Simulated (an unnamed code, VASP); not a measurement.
Si4Ge: VASP beside the unnamed code

```
CELL_PARAMETERS angstrom
-2.85932 2.85932 2.85932
2.85932 -2.85932 2.85932
2.85932 2.85932 -2.85932
ATOMIC_POSITIONS crystal
Si 0.00000 0.50006 0.00000
Si 0.49994 0.49994 0.49994
Si 0.00000 0.00000 0.50006
Si 0.50006 0.00000 0.00000
Ge 0.00000 0.00000 0.00000
```

Change from the starting cell: species swapped into the SiF4 type (I-43m, No. 217).

Alike in both runs: functional PBE; k mesh 4 × 4 × 4; occupations gaussian, width 0.2 eV; no spin polarisation.

The unnamed code relaxed the structure, and its values are those at the end. VASP's run is a single point on that final structure, the one shown.

```csv
,VASP,unnamed code
version,VASP 6.6.1,unnamed code
potentials or method,"VASP PAW PBE potentials, release 64 (Si, Ge_d)","scalar-relativistic, plane waves, PAW"
plane-wave cutoff (eV),500,420
valence electrons in the cell,30,30
```

```tsv
	VASP	unnamed code	unnamed code less VASP
gap on the k mesh at the Fermi level (eV)	none	none	-
pressure (GPa)	0.7	0.7	+0.04
```

A gap of «none» marks a metal or a gap that the smearing closes.

The k mesh is coarse, so the values compare programs but aren't converged.

Time and hardware:

|  | VASP | unnamed code |
| --- | --- | --- |
| wall time | not given | 4.5 s |
| run on | 1 core | 1 thread |
| processor | Intel Xeon 8259CL | AMD EPYC 9R45 (Zen 5) |
| launch command | `mpirun -np 1 vasp_std > vasp.out` | `dft run input.yaml --threads 1 --pin off --max-ram 2560MiB --backend cpu --events-out ev --progress --plain --runs-dir out` |

Each run was timed once on a shared host, so it is rough. The unnamed code's time covers its whole relaxation, of 7 steps. The unnamed code was a development build. These times show the scale of the cost.
